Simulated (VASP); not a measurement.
Write the native input for VASP 6.6.1 that does the following.

| Item | Value |
| --- | --- |
| Task | single point |
| Functional | PBE |
| Dispersion | D3(BJ) |
| Potentials or basis | VASP PAW PBE potentials, release 64 (Ba_sv, Zr_sv, O) |
| Cutoff | 600 eV |
| k mesh | 6 × 6 × 6 |
| Occupations | gaussian, width 0.02 eV |
| Spin | no spin polarisation |
| Dipole correction | no |
| Further INCAR settings | ALGO = Normal; EDIFF = 1e-06; NBANDS = 28 |

The structure of BaZrO3 lies in POSCAR:

```
BaZrO3
1.0
    4.2028681589      0.0000000000      0.0000000000
    0.0000000000      4.2028681589      0.0000000000
    0.0000000000      0.0000000000      4.2028681589
Ba Zr O
1 1 3
Direct
    0.0000000000      0.0000000000      0.0000000000
    0.5000000000      0.5000000000      0.5000000000
    0.5000000000      0.5000000000      0.0000000000
    0.0000000000      0.5000000000      0.5000000000
    0.5000000000      0.0000000000      0.5000000000
```

These files were run (other wordings do the same):

INCAR

```
SYSTEM = BaZrO3
PREC = Accurate
ENCUT = 600
EDIFF = 1E-6
ISMEAR = 0
SIGMA = 0.02
LREAL = .False.
LASPH = .True.
NELM = 120
ALGO = Normal
ISIF = 2
LWAVE = .False.
LCHARG = .False.
GGA = PE
IVDW = 12
NBANDS = 28
GGA_COMPAT = .False.
```

KPOINTS

```
regular mesh
0
Gamma
  6 6 6
  0 0 0
```

Potentials or basis: VASP PAW PBE potentials, release 64 (Ba_sv, Zr_sv, O).

Command:

```sh
$ cat potpaw_PBE.64/Ba_sv/POTCAR potpaw_PBE.64/Zr_sv/POTCAR potpaw_PBE.64/O/POTCAR > POTCAR
$ mpirun -np 1 vasp_std > vasp.out
```

It gave:

```yaml
Pressure: 0.9 GPa
Band_gap_on_the_k_mesh: 3.17 eV (least direct gap 3.41 eV)
Dispersion_energy_per_atom: -0.244 eV
```

Caveat: spin-orbit coupling is left out, which moves the levels of the heavy elements.

It took 37 s on 1 thread of Intel(R) Xeon(R) Processor (Emerald Rapids), with other jobs on the host, peak memory 0.25 GiB.
